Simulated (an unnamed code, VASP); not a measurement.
Two plane-wave programs on BeGa3

Contents of INCAR:

```
PREC     = Accurate       # precision mode
ENCUT    = 600            # plane-wave cutoff, eV
EDIFF    = 1E-6           # SCF threshold, eV
ISMEAR   = 0              # smearing method
SIGMA    = 0.1            # smearing width, eV
LREAL    = F              # projectors in reciprocal space
LASPH    = T              # aspherical terms in the spheres
NELM     = 80             # most SCF steps
ALGO     = Normal         # electronic algorithm
ISIF     = 3              # what is computed and relaxed
LWAVE    = F              # write WAVECAR
LCHARG   = F              # write CHGCAR
GGA      = PE             # functional
IBRION   = 2              # ionic algorithm
NSW      = 90             # ionic steps
EDIFFG   = -0.04          # ionic threshold
```

The input KPOINTS:

```
Automatic mesh
0
Gamma
  4 4 4
```

The input POSCAR:

```
BeGa3
1.0
    3.8764716015      0.0000000000      0.0000000000
    0.0000000000      3.8764716015      0.0000000000
    0.0000000000      0.0000000000      3.8366268840
Be Ga
1 3
Direct
    0.0000000000      0.0000000000      0.0000000000
    0.0000000000      0.5000000000      0.5000000000
    0.5000000000      0.0000000000      0.5000000000
    0.5000000000      0.5000000000      0.0000000000
```

Input for the unnamed code:

```yaml
crystal:
  lattice:
    - [3.8764716015, 0.0, 0.0]
    - [0.0, 3.8764716015, 0.0]
    - [0.0, 0.0, 3.836626884]
  atoms:
    - { symbol: Be, position: [0.0, 0.0, 0.0] }
    - { symbol: Ga, position: [0.0, 0.5, 0.5] }
    - { symbol: Ga, position: [0.5, 0.0, 0.5] }
    - { symbol: Ga, position: [0.5, 0.5, 0.0] }
basis:
  ecutwfc: 420
kpoints:
  mp_grid: { grid: [4, 4, 4] }
hamiltonian:
  xc: pbe
scf:
  occupations: { method: gaussian, width: 0.1 }
  lower_state_search: "off"
output:
  forces: true
  stress: true
  eigenvalues: true
relax:
  adjacent_minimum: "off"
  f_tol: 0.04
  max_steps: 70
  cell: { stress_tol: 0.4 }
```

Alike in both runs: task relaxation of cell and atoms; functional PBE; k mesh 4 × 4 × 4; occupations gaussian, width 0.1 eV; no spin polarisation.

|  | VASP | unnamed code |
| --- | --- | --- |
| version | VASP 6.6.1 | unnamed code |
| potentials or method | VASP PAW PBE potentials, release 64 (Be, Ga_d) | scalar-relativistic, plane waves, PAW |
| plane-wave cutoff (eV) | 600 | 420 |
| valence electrons in the cell | 41 | 41 |

```csv
,VASP,unnamed code,unnamed code less VASP
"gap on the k mesh at the Fermi level, each at its own relaxed structure (eV)",none,none,-
relaxed volume (Å³/atom),16.23,15.83,-0.407
relaxed length of the cell vector where the two differ most in proportion (Å),3.419,3.676,+0.2569
```

A gap of «none» marks a metal or a gap that the smearing closes. One of these differences is far larger than is usual between the two programs; its cause wasn't traced.

The k mesh is coarse, so the values compare programs but aren't converged.

Cost of the runs:

- unnamed code: 9.5 s of wall time on 1 thread of an AMD EPYC 7B13 (Zen 3), started by `dft run input.yaml --threads 1 --pin off --max-ram 2560MiB --backend cpu --events-out ev --progress --plain --runs-dir out`.

Each run was timed once on a host shared with other jobs, which can slow it. The unnamed code's time covers its whole relaxation, of 7 steps. The unnamed code was a development build.
